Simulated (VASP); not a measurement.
# Hf (I4/mmm) in VASP: a series of runs, part 2 of 2

VASP 6.6.1. The steps go on from the part before.

## Step 3: Electric field gradients, PBEsol (equal xx and yy strain of -2 %)

Input file INCAR:

```
SYSTEM = Hf
PREC = Accurate ; ENCUT = 400
EDIFF = 1E-8 ; ISMEAR = -1
SIGMA = 0.03 ; LREAL = .FALSE.
LASPH = .TRUE. ; NELM = 120
ALGO = Normal ; ISIF = 2
LWAVE = .FALSE. ; LCHARG = .FALSE.
GGA = PS ; LEFG = .TRUE.
NBANDS = 11 ; GGA_COMPAT = .FALSE.
```

Input file KPOINTS:

```
regular mesh
0
G
  16 16 16
  0 0 0
```

Input file POSCAR:

```
Hf
1.0
    0.0000000000      2.1756000000      2.2200000000
    2.1756000000      0.0000000000      2.2200000000
    2.1756000000      2.1756000000      0.0000000000
Hf
1
Direct
    0.0000000000      0.0000000000      0.0000000000
```

Potentials or basis: VASP PAW PBE potentials, release 64 (Hf_pv).

Launch:

```
> cat potpaw_PBE.64/Hf_pv/POTCAR > POTCAR
> mpirun -np 1 vasp_std > vasp.out
```

OUTCAR:

```text
SYSTEM = Hf
   PREC = Accurate
   ENCUT = 400
   EDIFF = 1E-8
   ISMEAR = -1
   LREAL = .FALSE.
   LASPH = .TRUE.
   NELM = 120
   ISIF = 2
   GGA = PS

 ion  position               nearest neighbor table
   1  0.000  0.000  0.000-

  LATTYP: Found a body centered tetragonal cell.
 ALAT       =     3.0767630263
 C/A-ratio  =     1.4430750636

  Lattice vectors:

 A1 = (  -2.1756000000,   0.0000000000,   2.2200000000)
 A2 = (   2.1756000000,   0.0000000000,   2.2200000000)
 A3 = (   0.0000000000,   2.1756000000,  -2.2200000000)

Analysis of symmetry for initial positions (statically):
=====================================================================
 Subroutine PRICEL returns:
 Original cell was already a primitive cell.

 Routine SETGRP: Setting up the symmetry group for a
 body centered tetragonal supercell.

 Subroutine GETGRP returns: Found 16 space group operations
 (whereof 16 operations were pure point group operations)
 out of a pool of 16 trial point group operations.

The static configuration has the point symmetry D_4h.

Analysis of symmetry for dynamics (positions and initial velocities):
=====================================================================
 Subroutine PRICEL returns:
 Original cell was already a primitive cell.

 Routine SETGRP: Setting up the symmetry group for a
 body centered tetragonal supercell.

 Subroutine GETGRP returns: Found 16 space group operations
 (whereof 16 operations were pure point group operations)
 out of a pool of 16 trial point group operations.

The dynamic configuration has the point symmetry D_4h.

 Subroutine INISYM returns: Found 16 space group operations
 (whereof 16 operations are pure point group operations),
 and found     1 'primitive' translations

----------------------------------------------------------------------------------------

                                     Primitive cell

  volume of cell :      21.0156

  direct lattice vectors                    reciprocal lattice vectors
     0.000000000  2.175600000  2.220000000    -0.229821658  0.229821658  0.225225225
     2.175600000  0.000000000  2.220000000     0.229821658 -0.229821658  0.225225225
     2.175600000  2.175600000  0.000000000     0.229821658  0.229821658 -0.225225225

  length of vectors
     3.108317127  3.108317127  3.076763026     0.395426847  0.395426847  0.395426847

  position of ions in fractional coordinates (direct lattice)
     0.000000000  0.000000000  0.000000000

  ion indices of the primitive-cell ions
   primitive index   ion index
                 1           1

----------------------------------------------------------------------------------------

 KPOINTS: regular mesh

Automatic generation of k-mesh.
 Grid dimensions read from file:
 generate k-points for:   16   16   16

 Generating k-lattice:

  Cartesian coordinates                     Fractional coordinates (reciprocal lattice)
    -0.014363854  0.014363854  0.014076577     0.062500000  0.000000000  0.000000000
     0.014363854 -0.014363854  0.014076577     0.000000000  0.062500000  0.000000000
[... 72 lines left out ...]
   EFERMI =   0.00;   METHOD = LEGACY
   ISMEAR =    -1;   SIGMA  =   0.03  broadening in eV -4-tet -1-fermi 0-gaus
   EFERMI_NEDOS =   21; number of points for ismear=-14 and -15
   IALGO  =     38    algorithm
   IMIX   =      4    mixing-type and parameters
     AMIX     =   0.40;   BMIX     =  1.00
     AMIX_MAG =   1.60;   BMIX_MAG =  1.00
  volume/ion in A,a.u.               =      21.02       141.82
  Fermi-wavevector in a.u.,A,eV,Ry     =   1.278089  2.415238 22.225278  1.633512
  Thomas-Fermi vector in A             =   2.410652
   LORBIT       =      0    0 simple, 1 ext, 2 COOP (PROOUT), +10 PAW based schemes
   GGA     = PS    functional components
   LHFCALC =     F    Hartree Fock is set to
   AEXX    =    0.0000 exact exchange contribution
   IVDW    =     0    specifies the selected vdW correction
   LEPSILON=     F    determine dielectric tensor
   LRPA    =     F    only Hartree local field effects (RPA)
 non-spin polarized calculation
  energy-cutoff  :      400.00
  volume of cell :       21.02
 maximum number of plane-waves:       392
   NGX = 11   NGY = 11   NGZ =  9

 number of electron      10.0000000 magnetization

 Free energy of the ion-electron system (eV)
  ---------------------------------------------------
  ext. energy  EPLUGINS =         0.00000000
  ---------------------------------------------------
  free energy    TOTEN  =       -10.43000495 eV

  energy without entropy =      -10.42555284  energy(sigma->0) =      -10.42777890

 E-fermi :   5.0223     XC(G=0): -11.6822

 val. band max:        5.0208473935   @ k =   0.3125   0.0000   0.0000
 cond. band min:       5.0223712720   @ k =   0.5000   0.2500   0.1250
 fundamental gap:      0.0015238785
 Fermi energy:         5.0223190111

 k-point     1 :       0.0000    0.0000    0.0000
  band No.  band energies     occupation
      1     -24.7105      2.00000
      2     -24.7105      2.00000
      3     -24.7102      2.00000
      4      -2.4070      2.00000
      5       6.2698      0.00000
      6       6.5205      0.00000
      7       6.5205      0.00000
      8       9.2594      0.00000
      9       9.6330      0.00000
     10      16.6050      0.00000
     11      18.2877      0.00000
[... 309 lines left out ...]
 k-point    24 :      -0.0625    0.0625    0.0000
  band No.  band energies     occupation
      1     -24.8145      2.00000
      2     -24.7378      2.00000
      3     -24.7160      2.00000
      4      -2.0127      2.00000
      5       6.0988      0.00000
      6       6.4816      0.00000
      7       6.7005      0.00000
      8       9.2306      0.00000
      9       9.2776      0.00000
     10      17.4666      0.00000
     11      18.2851      0.00000

 [... further k-points ...]

------------------------ aborting loop because EDIFF is reached ----------------------------------------

  FORCE on cell =-STRESS in cart. coord.  units (eV):
  Direction    XX          YY          ZZ          XY          YZ          ZX
  --------------------------------------------------------------------------------------
  -------------------------------------------------------------------------------------
  Total        0.3285074      0.3285074      0.2593680      0.0000000      0.0000000     -0.0000000
  in kB       25.0446321     25.0446321     19.7736039      0.0000000      0.0000000     -0.0000000
  external PRESSURE =      23.2876227 kB  Pullay stress =       0.0000000 kB

 VOLUME and BASIS-vectors are now :
 -----------------------------------------------------------------------------
  energy-cutoff  :      400.00
  volume of cell :       21.02
      direct lattice vectors                 reciprocal lattice vectors
     0.000000000  2.175600000  2.220000000    -0.229821658  0.229821658  0.225225225
     2.175600000  0.000000000  2.220000000     0.229821658 -0.229821658  0.225225225
     2.175600000  2.175600000  0.000000000     0.229821658  0.229821658 -0.225225225

 POSITION                                       TOTAL-FORCE (eV/Angst)
 -----------------------------------------------------------------------------------
      0.00000      0.00000      0.00000         0.000000      0.000000      0.000000
 -----------------------------------------------------------------------------------
    total drift:                                0.000000      0.000000      0.000000

  FREE ENERGIE OF THE ION-ELECTRON SYSTEM (eV)
  ---------------------------------------------------
  free  energy   TOTEN  =       -10.4300049526 eV

  energy  without entropy=      -10.4255528415  energy(sigma->0) =      -10.42777890

 Electric field gradients (V/A^2)
---------------------------------------------------------------------
 ion       V_xx      V_yy      V_zz      V_xy      V_xz      V_yz
---------------------------------------------------------------------
   1      10.050    10.050   -20.101     0.000     0.000     0.000
---------------------------------------------------------------------

 Electric field gradients after diagonalization (V/A^2)
 (convention: |V_zz| > |V_xx| > |V_yy|)
----------------------------------------------------------------------
 ion       V_xx      V_yy      V_zz     asymmetry (V_yy - V_xx)/ V_zz
----------------------------------------------------------------------
   1      10.050    10.050   -20.101       0.000
----------------------------------------------------------------------

           NMR quadrupolar parameters

 Cq : quadrupolar parameter    Cq=e*Q*V_zz/h
 eta: asymmetry parameters     (V_yy - V_xx)/ V_zz
 Q  : nuclear electric quadrupole moment in mb (millibarn)
----------------------------------------------------------------------
 ion       Cq(MHz)       eta       Q (mb)
----------------------------------------------------------------------
   1      -0.049       0.000       1.000
----------------------------------------------------------------------
```

OSZICAR:

```text
N       E                     dE             d eps       ncg     rms          rms(c)
DAV:   1     0.966773562705E+01    0.96677E+01   -0.50381E+03  7841   0.691E+02
DAV:   2    -0.104039755734E+02   -0.20072E+02   -0.19477E+02  9455   0.138E+02
DAV:   3    -0.107678979440E+02   -0.36392E+00   -0.36141E+00  9657   0.133E+01
DAV:   4    -0.107691059747E+02   -0.12080E-02   -0.12078E-02  8894   0.948E-01
DAV:   5    -0.107691118462E+02   -0.58715E-05   -0.58718E-05  9791   0.576E-02    0.475E+01
DAV:   6    -0.105194759034E+02    0.24964E+00   -0.19935E-01  8881   0.328E+00    0.282E+01
DAV:   7    -0.104339115460E+02    0.85564E-01   -0.31375E-01  9112   0.394E+00    0.132E+00
DAV:   8    -0.104299713365E+02    0.39402E-02   -0.22769E-02  8676   0.105E+00    0.631E-02
DAV:   9    -0.104300055482E+02   -0.34212E-04   -0.32780E-04  9264   0.147E-01    0.466E-02
DAV:  10    -0.104300049901E+02    0.55803E-06   -0.13666E-05  8986   0.280E-02    0.418E-02
DAV:  11    -0.104300049547E+02    0.35440E-07   -0.18799E-06  9339   0.104E-02    0.271E-03
DAV:  12    -0.104300049844E+02   -0.29727E-07   -0.28974E-08  8860   0.157E-03    0.236E-03
DAV:  13    -0.104300049519E+02    0.32529E-07   -0.58638E-10  5588   0.188E-04    0.833E-05
DAV:  14    -0.104300049526E+02   -0.70349E-09   -0.50367E-11  4970   0.638E-05
   1 F= -.10430005E+02 E0= -.10427779E+02  d E =-.445211E-02
```

Wall time 51 s (1 thread of Intel Xeon 8481C, shared host); peak memory 0.17 GiB.

Results:

| Quantity | Value |
| --- | --- |
| Free energy | -10.4300 eV |
| Pressure | 2.3 GPa |
| Band gap on the k mesh | zero (bands 5 and 6 overlap by 1.73 eV) |
| Largest electric field gradient by atom | Hf -20.1 V/Å² |

Levels at points of the mesh, in eV from the Fermi level:
| k point | band 3 | band 4 | band 5 | band 6 | band 7 | band 8 |
| --- | --- | --- | --- | --- | --- | --- |
| (0.00, 0.00, 0.00) | -29.73 | -7.43 | 1.25 | 1.50 | 1.50 | 4.24 |
| (0.50, 0.00, 0.00) | -29.85 | -3.83 | 0.83 | 1.02 | 1.30 | 6.67 |
| (0.50, 0.50, 0.00) | -30.07 | -3.56 | -2.33 | 2.67 | 6.78 | 7.44 |
| (0.50, 0.00, 0.50) | -30.08 | -3.52 | -2.38 | 3.01 | 6.74 | 7.30 |

Electric field gradients, principal values (V/Å²):
```
atom   least  middle  greatest (by size)
1 Hf  10.050  10.050             -20.101
```

Caveat: the cell differs from its parent crystal (equal xx and yy strain of -2 %); without QUAD_EFG the Cq values of the log hold for a quadrupole moment of 1 mb, not for the nuclei; the PAW data sets were made with another functional, which shifts forces and pressure a little; spin-orbit coupling is left out, which moves the levels of the heavy elements.
